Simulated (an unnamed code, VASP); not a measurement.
## MgI2 in VASP and in the unnamed code

File INCAR:

```
PREC = Accurate ; ENCUT = 520
EDIFF = 1E-8 ; ISMEAR = -1
SIGMA = 0.05 ; LREAL = False
LASPH = True ; NELM = 100
ALGO = Normal ; ISIF = 2
LWAVE = False ; LCHARG = False
GGA = PE ; IVDW = 12
LEFG = True ; ISYM = 0
NBANDS = 15
```

The input KPOINTS:

```
regular mesh
0
Gamma
  10 10 5
```

Contents of POSCAR:

```
MgI2
1.0
    4.2073279107      0.0000000000      0.0000000000
   -2.1036639553      3.6436528527      0.0000000000
    0.0000000000      0.0000000000      7.8497466096
Mg I
1 2
Direct
    0.0000000000      0.0000000000      0.0000000000
    0.3333333333      0.6666666667      0.2131901454
    0.6666666667      0.3333333333      0.7868098546
```

Input for the unnamed code:

```yaml
crystal:
  lattice:
    - [4.2073279107, 0.0, 0.0]
    - [-2.1036639553, 3.6436528527, 0.0]
    - [0.0, 0.0, 7.8497466096]
  atoms:
    - { symbol: Mg, position: [0.0, 0.0, 0.0] }
    - { symbol: I, position: [0.3333333333, 0.6666666667, 0.2131901454] }
    - { symbol: I, position: [0.6666666667, 0.3333333333, 0.7868098546] }
  symmetry: { detect: false }
kpoints:
  mp_grid: { grid: [10, 10, 5] }
  band_path:
    path:
      - [0.0, 0.0, 0.0]
      - [0.5, 0.0, 0.0]
      - [0.3333333333, 0.3333333333, 0.0]
      - [0.0, 0.0, 0.0]
      - [0.0, 0.0, 0.5]
      - [0.5, 0.0, 0.5]
      - [0.3333333333, 0.3333333333, 0.5]
      - [0.0, 0.0, 0.5]
      - [0.5, 0.0, 0.5]
    npoints: 8
scf:
  occupations: { method: fermi_dirac, width: 0.05 }
hamiltonian:
  xc: pbe
  pseudopotentials: { kind: all_electron, datasets: crystal }
  dispersion: d3bj
output:
  forces: true
  stress: true
  eigenvalues: true
  efg: { contact_densities: true }
```

Alike in both runs: task electric field gradients; functional PBE; dispersion D3(BJ); k mesh 10 × 10 × 5; occupations fermi-dirac, width 0.05 eV; no spin polarisation.

|  | VASP | unnamed code |
| --- | --- | --- |
| version | VASP 6.6.1 | unnamed code |
| potentials or method | VASP PAW PBE potentials, release 64 (Mg, I), cutoff 520 eV | all-electron PAW with datasets made for the crystal, scalar-relativistic |

The unnamed code gave:

* gap on the k mesh at the Fermi level (eV): 3.62
* pressure (GPa): -1.1
* traceless stress, the component that is largest in VASP (GPa): 0.15
* rms of the force components (eV/Å): 0.014

Q: What did VASP give for the same quantities?

A: gap on the k mesh at the Fermi level (eV): 3.61; pressure (GPa): -1.2; traceless stress, the component that is largest in VASP (GPa): 0.15; rms of the force components (eV/Å): 0.019.

Atom by atom the forces differ by 0.005 eV/Å (rms over components). The unnamed code ran all-electron here, and VASP with PAW potentials. The unnamed code's warnings: printed levels off.

Spin-orbit coupling is off throughout.

Cost of the runs:

|  | VASP | unnamed code |
| --- | --- | --- |
| wall time | not given | 105 s |
| run on | 1 core | 1 thread |
| processor | Intel Xeon Platinum 8559C (Emerald Rapids) | not recorded |
| launch command | `mpirun -np 1 vasp_std > vasp.out` | `dft run input.yaml --threads 1 --pin off --max-ram 3072MiB --backend cpu --events-out ev --progress --plain --runs-dir out` |

Each run was timed once on a shared host, so it is rough. A time includes anything else that the run computed. The unnamed code was a development build.
